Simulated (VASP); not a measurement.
# Sc3W (Fm-3m) in VASP: a series of runs

Sc3W is run at these levels: PBE; tasks: single point.

Everything below comes from runs of VASP 6.6.1. Logs are shortened: lines on timing, memory, paths and dates and some standing lists are left out, and cuts for length are marked.

### Step 1. The cell of the first run

It takes space group Fm-3m (No. 225, cubic). Conventional cell: a = 6.965 Å, b = 6.965 Å, c = 6.965 Å, α = 90.00°, β = 90.00°, γ = 90.00°. Sc (site symmetry m-3m) has 8 Sc at 3.02 Å and 6 W at 3.48 Å within 4.0 Å. Within 4.0 Å of Sc (site symmetry -43m) lie 10 Sc at 3.02 to 3.48 Å and 4 W at 3.02 Å. Within 4.0 Å of W (site symmetry m-3m) lie 14 Sc at 3.02 to 3.48 Å.

### Step 2. Single point, PBE

Contents of INCAR:

```
ALGO = Normal
EDIFF = 1E-6
ENCUT = 500
GGA = PE
GGA_COMPAT = F
ISIF = 2
ISMEAR = 0
LASPH = T
LCHARG = F
LREAL = F
LWAVE = F
NBANDS = 32
NELM = 120
PREC = Accurate
SIGMA = 0.1
```

Contents of KPOINTS:

```
k-points
0
Gamma
  4 4 4
```

Contents of POSCAR:

```
Sc3W
1.0
    0.0000000000      3.4824656542      3.4824656542
    3.4824656542      0.0000000000      3.4824656542
    3.4824656542      3.4824656542      0.0000000000
Sc W
3 1
Direct
    0.5000000000      0.5000000000      0.5000000000
    0.2500000000      0.2500000000      0.2500000000
    0.7500000000      0.7500000000      0.7500000000
    0.0000000000      0.0000000000      0.0000000000
```

Potentials or basis: VASP PAW PBE potentials, release 64 (Sc_sv, W_sv).

On the command line:

```bash
cat potpaw_PBE.64/Sc_sv/POTCAR potpaw_PBE.64/W_sv/POTCAR > POTCAR
mpirun -np 1 vasp_std > vasp.out
```

OUTCAR:

```text
EDIFF = 1E-6
   ENCUT = 500
   GGA = PE
   ISIF = 2
   ISMEAR = 0
   LASPH = T
   LREAL = F
   NELM = 120
   PREC = Accurate

 ion  position               nearest neighbor table
   1  0.500  0.500  0.500-   2 3.02   2 3.02   2 3.02   2 3.02   3 3.02   3 3.02   3 3.02   3 3.02

   2  0.250  0.250  0.250-   4 3.02   4 3.02   4 3.02   1 3.02   4 3.02   1 3.02   1 3.02   1 3.02

   3  0.750  0.750  0.750-   1 3.02   1 3.02   1 3.02   1 3.02   4 3.02   4 3.02   4 3.02   4 3.02

   4  0.000  0.000  0.000-   3 3.02   3 3.02   3 3.02   2 3.02   3 3.02   2 3.02   2 3.02   2 3.02

  LATTYP: Found a face centered cubic cell.
 ALAT       =     6.9649313084

  Lattice vectors:

 A1 = (   0.0000000000,   3.4824656542,   3.4824656542)
 A2 = (   3.4824656542,   0.0000000000,   3.4824656542)
 A3 = (   3.4824656542,   3.4824656542,   0.0000000000)

Analysis of symmetry for initial positions (statically):
=====================================================================
 Subroutine PRICEL returns:
 Original cell was already a primitive cell.

 Routine SETGRP: Setting up the symmetry group for a
 face centered cubic supercell.

 Subroutine GETGRP returns: Found 48 space group operations
 (whereof 48 operations were pure point group operations)
 out of a pool of 48 trial point group operations.

The static configuration has the point symmetry O_h .

Analysis of symmetry for dynamics (positions and initial velocities):
=====================================================================
 Subroutine PRICEL returns:
 Original cell was already a primitive cell.

 Routine SETGRP: Setting up the symmetry group for a
 face centered cubic supercell.

 Subroutine GETGRP returns: Found 48 space group operations
 (whereof 48 operations were pure point group operations)
 out of a pool of 48 trial point group operations.

The dynamic configuration has the point symmetry O_h .

 Subroutine INISYM returns: Found 48 space group operations
 (whereof 48 operations are pure point group operations),
 and found     1 'primitive' translations

----------------------------------------------------------------------------------------

                                     Primitive cell

  volume of cell :      84.4677

  direct lattice vectors                    reciprocal lattice vectors
     0.000000000  3.482465654  3.482465654    -0.143576434  0.143576434  0.143576434
     3.482465654  0.000000000  3.482465654     0.143576434 -0.143576434  0.143576434
     3.482465654  3.482465654  0.000000000     0.143576434  0.143576434 -0.143576434

  length of vectors
     4.924950159  4.924950159  4.924950159     0.248681678  0.248681678  0.248681678

  position of ions in fractional coordinates (direct lattice)
     0.500000000  0.500000000  0.500000000
     0.250000000  0.250000000  0.250000000
     0.750000000  0.750000000  0.750000000
     0.000000000  0.000000000  0.000000000

  ion indices of the primitive-cell ions
   primitive index   ion index
                 1           1
                 2           2
                 3           3
                 4           4

----------------------------------------------------------------------------------------

 KPOINTS: k-points

Automatic generation of k-mesh.
 Grid dimensions read from file:
 generate k-points for:    4    4    4

 Generating k-lattice:

  Cartesian coordinates                     Fractional coordinates (reciprocal lattice)
    -0.035894108  0.035894108  0.035894108     0.250000000  0.000000000  0.000000000
     0.035894108 -0.035894108  0.035894108     0.000000000  0.250000000  0.000000000
     0.035894108  0.035894108 -0.035894108     0.000000000  0.000000000  0.250000000

  Length of vectors
     0.062170420  0.062170420  0.062170420

  Shift w.r.t. Gamma in fractional coordinates (k-lattice)
     0.000000000  0.000000000  0.000000000

 Subroutine IBZKPT returns following result:
 ===========================================

 Found      8 irreducible k-points:

 Following reciprocal coordinates:
            Coordinates               Weight
  0.000000  0.000000  0.000000      1.000000
  0.250000  0.000000  0.000000      8.000000
  0.500000  0.000000  0.000000      4.000000
  0.250000  0.250000  0.000000      6.000000
  0.500000  0.250000  0.000000     24.000000
 -0.250000  0.250000  0.000000     12.000000
  0.500000  0.500000  0.000000      3.000000
 -0.250000  0.500000  0.250000      6.000000
   k-points           NKPTS =      8   k-points in BZ     NKDIM =      8   number of bands    NBANDS=     32
   number of dos      NEDOS =    301   number of ions     NIONS =      4
   total plane-waves  NPLWV =  46656
   dimension x,y,z NGX =    36 NGY =   36 NGZ =   36
   dimension x,y,z NGXF=    72 NGYF=   72 NGZF=   72
   ions per type =               3   1
   NGX,Y,Z   is equivalent  to a cutoff of  12.15, 12.15, 12.15 a.u.
   NGXF,Y,Z  is equivalent  to a cutoff of  24.30, 24.30, 24.30 a.u.
 SYSTEM =  unknown system
   PREC   = accura    normal or accurate (medium, high low for compatibility)
   ISTART =      0    job   : 0-new  1-cont  2-samecut
   ICHARG =      2    charge: 1-file 2-atom 10-const
   ISPIN  =      1    spin polarized calculation?
   LNONCOLLINEAR =      F non collinear calculations
   LSORBIT =      F    spin-orbit coupling
   LASPH  =      T    aspherical Exc in radial PAW
   ENCUT  =  500.0 eV  36.75 Ry    6.06 a.u.   8.98  8.98  8.98*2*pi/ulx,y,z
   NELM   =    120;   NELMIN=  2; NELMDL= -5     # of ELM steps
   EDIFF  = 0.1E-05   stopping-criterion for ELM
   LREAL  =      F    real-space projection
   EDIFFG = 0.1E-04   stopping-criterion for IOM
   NSW    =      0    number of steps for IOM
   IBRION =     -1    ionic relax: 0-MD 1-quasi-New 2-CG
   NFREE  =      0    steps in history (QN), initial steepest desc. (CG)
   ISIF   =      2    stress and relaxation
   ISYM   =      2    0-nonsym 1-usesym 2-fastsym
   POTIM  = 0.5000    time-step for ionic-motion
   TEBEG  =    0.0;   TEEND  =   0.0 temperature during run
   PSTRESS=    0.0 pullay stress
   NELECT =      47.0000    total number of electrons
   NUPDOWN=      -1.0000    fix difference up-down
   EMIN   =  10.00;   EMAX   =-10.00  energy-range for DOS
   EFERMI =   0.00;   METHOD = LEGACY
   ISMEAR =     0;   SIGMA  =   0.10  broadening in eV -4-tet -1-fermi 0-gaus
   EFERMI_NEDOS =   21; number of points for ismear=-14 and -15
   IALGO  =     38    algorithm
   IMIX   =      4    mixing-type and parameters
     AMIX     =   0.40;   BMIX     =  1.00
     AMIX_MAG =   1.60;   BMIX_MAG =  1.00
  volume/ion in A,a.u.               =      21.12       142.50
  Fermi-wavevector in a.u.,A,eV,Ry     =   1.346513  2.544541 24.668693  1.813098
  Thomas-Fermi vector in A             =   2.474339
   LORBIT       =      0    0 simple, 1 ext, 2 COOP (PROOUT), +10 PAW based schemes
   GGA     = PE    functional components
   LHFCALC =     F    Hartree Fock is set to
   AEXX    =    0.0000 exact exchange contribution
   IVDW    =     0    specifies the selected vdW correction
   LEPSILON=     F    determine dielectric tensor
   LRPA    =     F    only Hartree local field effects (RPA)
 non-spin polarized calculation
 Gauss-broadening in eV      SIGMA  =   0.10
  energy-cutoff  :      500.00
  volume of cell :       84.47
 maximum number of plane-waves:      2180
   NGX = 17   NGY = 17   NGZ = 17

 number of electron      47.0000010 magnetization

 Free energy of the ion-electron system (eV)
  ---------------------------------------------------
  ext. energy  EPLUGINS =         0.00000000
  ---------------------------------------------------
  free energy    TOTEN  =       -30.49917509 eV

  energy without entropy =      -30.48488575  energy(sigma->0) =      -30.49203042

 E-fermi :   5.2281     XC(G=0): -10.8832

 val. band max:        5.1599358084   @ k =   0.0000   0.0000   0.0000
 cond. band min:       5.3127063727   @ k =  -0.2500   0.5000   0.2500
 fundamental gap:      0.1527705642
 Fermi energy:         5.2281231322

 k-point     1 :       0.0000    0.0000    0.0000
  band No.  band energies     occupation
      1     -67.8660      2.00000
      2     -44.2377      2.00000
      3     -43.6066      2.00000
      4     -43.5871      2.00000
      5     -32.0494      2.00000
      6     -32.0494      2.00000
[... 24 lines left out ...]
     31       8.6868      0.00000
     32       8.6868      0.00000

 k-point     2 :       0.2500    0.0000    0.0000
  band No.  band energies     occupation
      1     -67.8660      2.00000
      2     -44.2347      2.00000
      3     -43.6060      2.00000
      4     -43.5912      2.00000
      5     -32.0498      2.00000
      6     -32.0498      2.00000
[... 24 lines left out ...]
     31       8.3492      0.00000
     32       8.6254      0.00000

 k-point     3 :       0.5000    0.0000    0.0000
  band No.  band energies     occupation
      1     -67.8660      2.00000
      2     -44.2317      2.00000
      3     -43.6012      2.00000
      4     -43.5994      2.00000
      5     -32.0501      2.00000
      6     -32.0501      2.00000
[... 24 lines left out ...]
     31       8.6224      0.00000
     32       8.6359      0.00000

 k-point     4 :       0.2500    0.2500    0.0000
  band No.  band energies     occupation
      1     -67.8660      2.00000
      2     -44.2337      2.00000
      3     -43.6065      2.00000
      4     -43.5918      2.00000
      5     -32.0503      2.00000
      6     -32.0503      2.00000
[... 24 lines left out ...]
     31       8.3068      0.00000
     32       8.4283      0.00000

 k-point     5 :       0.5000    0.2500    0.0000
  band No.  band energies     occupation
      1     -67.8660      2.00000
      2     -44.2307      2.00000
      3     -43.6040      2.00000
      4     -43.5978      2.00000
      5     -32.0506      2.00000
      6     -32.0503      2.00000
[... 24 lines left out ...]
     31       8.0347      0.00000
     32       8.4403      0.00000

 k-point     6 :      -0.2500    0.2500    0.0000
  band No.  band energies     occupation
      1     -67.8660      2.00000
      2     -44.2317      2.00000
      3     -43.6040      2.00000
      4     -43.5966      2.00000
      5     -32.0501      2.00000
      6     -32.0499      2.00000
[... 24 lines left out ...]
     31       8.2082      0.00000
     32       8.2411      0.00000

 k-point     7 :       0.5000    0.5000    0.0000
  band No.  band energies     occupation
      1     -67.8660      2.00000
      2     -44.2297      2.00000
      3     -43.6064      2.00000
      4     -43.5964      2.00000
      5     -32.0511      2.00000
      6     -32.0511      2.00000
[... 24 lines left out ...]
     31       7.6470      0.00000
     32       8.2357      0.00000

 k-point     8 :      -0.2500    0.5000    0.2500
  band No.  band energies     occupation
      1     -67.8660      2.00000
      2     -44.2297      2.00000
      3     -43.6015      2.00000
      4     -43.6015      2.00000
      5     -32.0510      2.00000
      6     -32.0495      2.00000
[... 24 lines left out ...]
     31       7.8760      0.00000
     32       7.8760      0.00000

------------------------ aborting loop because EDIFF is reached ----------------------------------------

  FORCE on cell =-STRESS in cart. coord.  units (eV):
  Direction    XX          YY          ZZ          XY          YZ          ZX
  --------------------------------------------------------------------------------------
  -------------------------------------------------------------------------------------
  Total       -1.6259183     -1.6259183     -1.6259183      0.0000000      0.0000000      0.0000000
  in kB      -30.8403139    -30.8403139    -30.8403139      0.0000000      0.0000000      0.0000000
  external PRESSURE =     -30.8403139 kB  Pullay stress =       0.0000000 kB

 VOLUME and BASIS-vectors are now :
 -----------------------------------------------------------------------------
  energy-cutoff  :      500.00
  volume of cell :       84.47
      direct lattice vectors                 reciprocal lattice vectors
     0.000000000  3.482465654  3.482465654    -0.143576434  0.143576434  0.143576434
     3.482465654  0.000000000  3.482465654     0.143576434 -0.143576434  0.143576434
     3.482465654  3.482465654  0.000000000     0.143576434  0.143576434 -0.143576434

 POSITION                                       TOTAL-FORCE (eV/Angst)
 -----------------------------------------------------------------------------------
      3.48247      3.48247      3.48247        -0.000000     -0.000000     -0.000000
      1.74123      1.74123      1.74123         0.000000      0.000000      0.000000
      5.22370      5.22370      5.22370        -0.000000     -0.000000     -0.000000
      0.00000      0.00000      0.00000        -0.000000      0.000000     -0.000000
 -----------------------------------------------------------------------------------
    total drift:                                0.000000      0.000000      0.000000

  FREE ENERGIE OF THE ION-ELECTRON SYSTEM (eV)
  ---------------------------------------------------
  free  energy   TOTEN  =       -30.4991750937 eV

  energy  without entropy=      -30.4848857471  energy(sigma->0) =      -30.49203042
```

Run time: 35 s. Hardware: 1 thread of Intel Xeon 8259CL, shared host; peak memory 0.21 GiB.

Results:

- Free energy: -30.4992 eV
- Pressure: -3.1 GPa
- Band gap on the k mesh: zero (an odd number of electrons rules out a gap without spin polarisation)

Caveat: the k points lie up to 0.39 Å⁻¹ apart, too coarse for converged energies and pressures of a metal; spin-orbit coupling is left out, which moves the levels of the heavy elements.

### Step 3. Single point, PBE

This run uses another cell than the first one, of 20.40 Å³/atom.

Contents of INCAR:

```
PREC     = Accurate       # precision mode
ENCUT    = 500            # plane-wave cutoff, eV
EDIFF    = 1E-6           # SCF threshold, eV
ISMEAR   = 0              # smearing method
SIGMA    = 0.1            # smearing width, eV
LREAL    = F              # projectors in reciprocal space
LASPH    = T              # aspherical terms in the spheres
NELM     = 120            # most SCF steps
ALGO     = Normal         # electronic algorithm
ISIF     = 2              # what is computed and relaxed
LWAVE    = F              # write WAVECAR
LCHARG   = F              # write CHGCAR
GGA      = PE             # functional
NBANDS   = 32             # bands
GGA_COMPAT= F
```

Contents of KPOINTS:

```
Automatic mesh
0
Gamma
  12 12 12
```

Contents of POSCAR:

```
Sc3W
1.0
    0.0000000000      3.4428563717      3.4428563717
    3.4428563717      0.0000000000      3.4428563717
    3.4428563717      3.4428563717      0.0000000000
Sc W
3 1
Direct
    0.5000000000      0.5000000000      0.5000000000
    0.2500000000      0.2500000000      0.2500000000
    0.7500000000      0.7500000000      0.7500000000
    0.0000000000      0.0000000000      0.0000000000
```

Potentials or basis: VASP PAW PBE potentials, release 64 (Sc_sv, W_sv).

On the command line:

```bash
cat potpaw_PBE.64/Sc_sv/POTCAR potpaw_PBE.64/W_sv/POTCAR > POTCAR
mpirun -np 1 vasp_std > vasp.out
```

It took 4.3 min on 1 thread of Intel Xeon 8259CL, shared host; peak memory 0.31 GiB.

It converged, with:

```
Free energy            : -30.5253 eV
Pressure               : 0.1 GPa
Band gap on the k mesh : zero (an odd number of electrons rules out a gap without spin polarisation)
```

Levels at points of the mesh, in eV from the Fermi level:
```csv
k point,band 20,band 21,band 22,band 23,band 24,band 25,band 26,band 27
"(0.00, 0.00, 0.00)",-0.93,-0.93,-0.93,-0.06,-0.06,-0.06,1.45,1.45
"(0.50, 0.00, 0.00)",-1.13,-0.70,-0.46,-0.46,-0.39,-0.39,0.31,0.50
"(0.50, 0.50, 0.00)",-2.27,-0.41,-0.39,-0.39,0.78,1.06,1.06,1.35
```

Caveat: spin-orbit coupling is left out, which moves the levels of the heavy elements.
